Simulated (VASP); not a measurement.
# ZnSe (scan) (R3m) in VASP: further runs, part 2 of 2

VASP 6.6.1. The steps go on from the part before.

**4. Relaxation of the atoms, r2SCAN (strained cell)**

POSCAR reads:

```
ZnSe
1.0
    0.0472164706      2.8660397666      2.8660397666
    2.8660397666      0.0472164706      2.8660397666
    2.8660397666      2.8660397666      0.0472164706
Zn Se
1 1
Direct
    0.0000000000      0.0000000000      0.0000000000
    0.2500000000      0.2500000000      0.2500000000
```

INCAR.step1 reads:

```
SYSTEM = ZnSe
  PREC = Accurate
  ENCUT = 520
  ISMEAR = 0
  SIGMA = 0.02
  LREAL = .False.
  LASPH = .True.
  NELM = 100
  GGA = PE
  ALGO = Normal
  EDIFF = 1E-4
  LWAVE = .True.
  LCHARG = .False.
```

INCAR.step2 reads:

```
SYSTEM = ZnSe
  PREC = Accurate
  ENCUT = 520
  EDIFF = 1E-6
  ISMEAR = 0
  SIGMA = 0.02
  LREAL = .False.
  LASPH = .True.
  NELM = 100
  ALGO = Normal
  ISIF = 2
  LWAVE = .False.
  LCHARG = .False.
  METAGGA = R2SCAN
  LMIXTAU = .True.
  IBRION = 2
  NSW = 60
  EDIFFG = -0.002
  ISTART = 1
```

KPOINTS reads:

```
Automatic mesh
0
Gamma
  9 9 9
  0 0 0
```

Potentials or basis: VASP PAW PBE potentials, release 64 (Zn, Se).

Run with:

```sh
cat potpaw_PBE.64/Zn/POTCAR potpaw_PBE.64/Se/POTCAR > POTCAR
cp INCAR.step1 INCAR
mpirun -np 1 vasp_std > vasp.out
cp INCAR.step2 INCAR
mpirun -np 1 vasp_std > vasp.out
```

OUTCAR:

```text
SYSTEM = ZnSe
   PREC = Accurate
   ENCUT = 520
   EDIFF = 1E-6
   ISMEAR = 0
   LREAL = .False.
   LASPH = .True.
   NELM = 100
   ISIF = 2
   METAGGA = R2SCAN
   IBRION = 2
   NSW = 60
   EDIFFG = -0.002
   ISTART = 1

 ion  position               nearest neighbor table
   1  0.000  0.000  0.000-   2 2.45   2 2.45   2 2.45   2 2.50
   2  0.250  0.250  0.250-   1 2.45   1 2.45   1 2.45   1 2.50

  LATTYP: Found a trigonal (rhomboedric) cell.
 ALAT       =     4.0534673161
 COS(alpha) =     0.5164043864

  Lattice vectors:

 A1 = (   0.0472164706,   2.8660397666,   2.8660397666)
 A2 = (   2.8660397666,   0.0472164706,   2.8660397666)
 A3 = (   2.8660397666,   2.8660397666,   0.0472164706)

Analysis of symmetry for initial positions (statically):
=====================================================================
 Subroutine PRICEL returns:
 Original cell was already a primitive cell.

 Routine SETGRP: Setting up the symmetry group for a
 trigonal (rhombohedral) supercell.

 Subroutine GETGRP returns: Found  6 space group operations
 (whereof  6 operations were pure point group operations)
 out of a pool of 12 trial point group operations.

The static configuration has the point symmetry C_3v.

[... 269 lines left out ...]

 number of electron      18.0000002 magnetization

 Free energy of the ion-electron system (eV)
  ---------------------------------------------------
  ext. energy  EPLUGINS =         0.00000000
  ---------------------------------------------------
  free energy    TOTEN  =       -24.90384930 eV

  energy without entropy =      -24.90384930  energy(sigma->0) =      -24.90384930

 E-fermi :   1.4027     XC(G=0):  -9.8768

 val. band max:        1.2719493096   @ k =   0.0000   0.0000   0.0000
 cond. band min:       3.0392000971   @ k =   0.0000   0.0000   0.0000
 fundamental gap:      1.7672507875
 Fermi energy:         1.4026661460

 k-point     1 :       0.0000    0.0000    0.0000
  band No.  band energies     occupation
      1     -12.4317      2.00000
      2      -5.4457      2.00000
      3      -5.4372      2.00000
      4      -5.4372      2.00000
      5      -5.0420      2.00000
      6      -5.0420      2.00000
      7       1.1196      2.00000
      8       1.2719      2.00000
      9       1.2719      2.00000
     10       3.0392      0.00000
     11       7.3571      0.00000
     12       7.6453      0.00000
     13       7.6453      0.00000
[... 354 lines left out ...]
  band No.  band energies     occupation
      1     -11.3975      2.00000
      2      -5.3806      2.00000
      3      -5.1939      2.00000
      4      -5.1853      2.00000
      5      -4.9944      2.00000
      6      -4.9082      2.00000
      7      -3.3883      2.00000
      8      -1.0053      2.00000
      9      -0.8367      2.00000
     10       4.5997      0.00000
     11       5.1897      0.00000
     12      12.2313      0.00000
     13      12.8183      0.00000

 [... further k-points ...]

------------------------ aborting loop because EDIFF is reached ----------------------------------------

  FORCE on cell =-STRESS in cart. coord.  units (eV):
  Direction    XX          YY          ZZ          XY          YZ          ZX
  --------------------------------------------------------------------------------------
  -------------------------------------------------------------------------------------
  Total       -0.1638533     -0.1638533     -0.1638533     -0.1997751     -0.1997751     -0.1997751
  in kB       -5.7168271     -5.7168271     -5.7168271     -6.9701351     -6.9701351     -6.9701351
  external PRESSURE =      -5.7168271 kB  Pullay stress =       0.0000000 kB
[... 17 lines left out ...]
  FREE ENERGIE OF THE ION-ELECTRON SYSTEM (eV)
  ---------------------------------------------------
  free  energy   TOTEN  =       -24.9038492957 eV

  energy  without entropy=      -24.9038492957  energy(sigma->0) =      -24.90384930

 reached required accuracy - stopping structural energy minimisation
```

OUTCAR.step1:

```text
SYSTEM = ZnSe
   PREC = Accurate
   ENCUT = 520
   ISMEAR = 0
   LREAL = .False.
   LASPH = .True.
[... 607 lines left out ...]
      0.00000      0.00000      0.00000         0.082873      0.082873      0.082873
      1.44482      1.44482      1.44482        -0.082873     -0.082873     -0.082873
 -----------------------------------------------------------------------------------
    total drift:                               -0.000131     -0.000131     -0.000131

  FREE ENERGIE OF THE ION-ELECTRON SYSTEM (eV)
  ---------------------------------------------------
  free  energy   TOTEN  =        -6.0192047891 eV

  energy  without entropy=       -6.0192047891  energy(sigma->0) =       -6.01920479
```

Wall time 7.4 min (1 thread of AMD EPYC 7R13 (Zen 3), shared host); peak memory 0.19 GiB.

Results:

* Free energy: -24.9038 eV
* Energy gained by relaxing: 0.9 meV/atom
* Ionic steps: 4
* Pressure after relaxing: -0.6 GPa
* Band gap on the k mesh: 1.77 eV, direct

Step by step:
| step | energy change (eV) | largest force (eV/Å) | pressure (GPa) |
| --- | --- | --- | --- |
| 1 | 0.0000 | 0.1350 | -0.50 |
| 2 | -0.0013 | 0.0698 | -0.54 |
| 3 | -0.0017 | 0.0149 | -0.58 |
| 4 | -0.0018 | 0.0015 | -0.57 |

Final structure:
```
Zn Se
1.0
     0.04722    2.86604    2.86604
     2.86604    0.04722    2.86604
     2.86604    2.86604    0.04722
Zn Se
1 1
Direct
  0.00130 0.00130 0.00130
  0.24870 0.24870 0.24870
```

Caveat: the cell differs from its parent crystal (strained cell); the PAW data sets were made with another functional, which shifts forces and pressure a little.

**5. Summary**

```csv
task,cell,smearing,gap on the mesh (eV),pressure (GPa)
single point,as given,gaussian 0.01 eV,1.77,-0.6
single point,as given,gaussian 0.02 eV,1.77,-0.6
relaxation of the atoms,atoms relaxed,gaussian 0.02 eV,1.77,-0.6
```

Alike in all rows: level r2SCAN; potentials or basis VASP PAW PBE potentials, release 64 (Zn, Se); no spin polarisation; k mesh 9 × 9 × 9; cutoff (eV) 520.

Caveats: the PAW data sets were made with another functional, which shifts forces and pressure a little.

Absolute energies hang on the potentials; compare differences alone.
